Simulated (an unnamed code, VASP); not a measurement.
Two plane-wave programs on ZnSb2C

File POSCAR:

```
ZnSb2C
1.0
    3.8930571189      0.0000000000      0.0000000000
   -1.9465285594      3.3714863633      0.0000000000
    0.0000000000      0.0000000000      6.6959902964
Zn C Sb
1 1 2
Direct
    0.3333333333      0.6666666667      0.0095565450
    0.6666666667      0.3333333333      0.5078208581
    0.3333333333      0.6666666667      0.3981606298
    0.6666666667      0.3333333333      0.8344619671
```

File INCAR.step1:

```
PREC = Accurate
ENCUT = 520
EDIFF = 1E-5
ISMEAR = -1
SIGMA = 0.02
LREAL = F
LASPH = T
NELM = 100
ALGO = Normal
ISIF = 2
LWAVE = T
LCHARG = F
NBANDS = 21
GGA = PE
```

The input INCAR.step2:

```
PREC = Accurate
ENCUT = 520
EDIFF = 1E-6
ISMEAR = -1
SIGMA = 0.02
LREAL = F
LASPH = T
NELM = 100
ALGO = Normal
ISIF = 2
LWAVE = F
LCHARG = F
GGA = PE
LHFCALC = T
HFSCREEN = 0.2079
PRECFOCK = Normal
NBANDS = 21
ISTART = 1
```

The input KPOINTS:

```
regular mesh
0
Gamma
  6 6 2
```

Input for the unnamed code:

```yaml
crystal:
  lattice:
    - [3.8930571189, 0.0, 0.0]
    - [-1.9465285594, 3.3714863633, 0.0]
    - [0.0, 0.0, 6.6959902964]
  atoms:
    - { symbol: Zn, position: [0.3333333333, 0.6666666667, 0.009556545] }
    - { symbol: C, position: [0.6666666667, 0.3333333333, 0.5078208581] }
    - { symbol: Sb, position: [0.3333333333, 0.6666666667, 0.3981606298] }
    - { symbol: Sb, position: [0.6666666667, 0.3333333333, 0.8344619671] }
kpoints:
  mp_grid: { grid: [6, 6, 2] }
hamiltonian:
  xc: hse06
scf:
  occupations: { method: fermi_dirac, width: 0.02 }
  n_extra_bands: 5
output:
  forces: true
  stress: true
  eigenvalues: true
  write_density: true
  write_potential: true
  elf: true
  volumetric_format: npy
```

Alike in both runs: task single point; functional HSE06; k mesh 6 × 6 × 2; occupations fermi-dirac, width 0.02 eV; no spin polarisation.

```csv
,VASP,unnamed code
version,VASP 6.6.1,unnamed code
potentials or method,"VASP PAW PBE potentials, release 64 (Zn, C, Sb)","plane waves, PAW"
plane-wave cutoff (eV),520,420
valence electrons in the cell,26,46
```

```csv
,VASP,unnamed code,unnamed code less VASP
pressure (GPa),-1.3,-0.6,+0.64
"traceless stress, the component that is largest in VASP (GPa)",0.40,0.41,+0.015
rms of the force components (eV/Å),0.100,0.108,+0.0078
```

Atom by atom the forces differ by 0.011 eV/Å (rms over components). With one functional, cell and mesh, what is left measures potentials, basis and numerics. VASP's potentials hold 26 valence electrons a cell and the unnamed code's 46, so a difference there can come from the potentials and not from the codes. The unnamed code's warnings: filled band counts differ across k points, stress exchange threshold loose, stress scf threshold loose.

The k mesh is coarse, so the values compare programs but aren't converged. Neither program's run includes spin-orbit coupling.

Time and hardware:

- unnamed code: 53 s of wall time on 4 threads of an Arm Neoverse N1, started by `dft run input.yaml --threads 4 --pin off --max-ram 3686MiB --backend cpu --events-out ev --progress --plain --runs-dir out`.

Each run was timed once on a shared host, so it is rough. A run may also have computed things that aren't shown. The unnamed code was a development build. These times show the scale of the cost.
